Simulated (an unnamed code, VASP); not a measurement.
# One calculation of TiTe2, two programs

```
Ti Te
1.0
     3.76738    0.00000    0.00000
    -1.88369    3.26265    0.00000
     0.00000    0.00000   31.57399
Ti Te
1 2
Cartesian
  0.0000 2.1751 9.0000
  1.8837 1.0875 10.7620
  1.8837 1.0875 7.2380
```

Alike in both runs: task single point; functional r2SCAN; k mesh 12 × 12 × 1; no spin polarisation.

```csv
,VASP,unnamed code
version,VASP 6.6.1,unnamed code
potentials or method,"VASP PAW PBE potentials, release 64 (Ti_sv, Te)","plane waves, PAW"
plane-wave cutoff (eV),520,500
occupations,"gaussian, width 0.01 eV",fixed
valence electrons in the cell,24,44
```

```tsv
	VASP	unnamed code	unnamed code less VASP
gap on the k mesh at the Fermi level (eV)	0.56	0.56	-0.004
rms of the force components (eV/Å)	0.014	0.000	-0.0140
```

VASP's potentials were made for PBE, not for r2SCAN. Atom by atom the forces differ by 0.014 eV/Å (rms over components). VASP's potentials hold 24 valence electrons a cell and the unnamed code's 44, so a difference there can come from the potentials and not from the codes.

Spin-orbit coupling is off throughout.

Time and hardware:

|  | VASP | unnamed code |
| --- | --- | --- |
| wall time | not given | 20 s |
| run on | 1 core | 2 threads |
| processor | Intel Xeon Platinum 8375C (Ice Lake) | AMD EPYC 7R13 (Zen 3) |
| launch command | `mpirun -np 1 vasp_std > vasp.out` | `dft run input.yaml --threads 2 --pin off --max-ram 20275MiB --backend cpu --events-out ev --progress --plain --runs-dir out` |

Each run was timed once on a shared host, so it is rough. A time includes anything else that the run computed. The unnamed code was a development build.
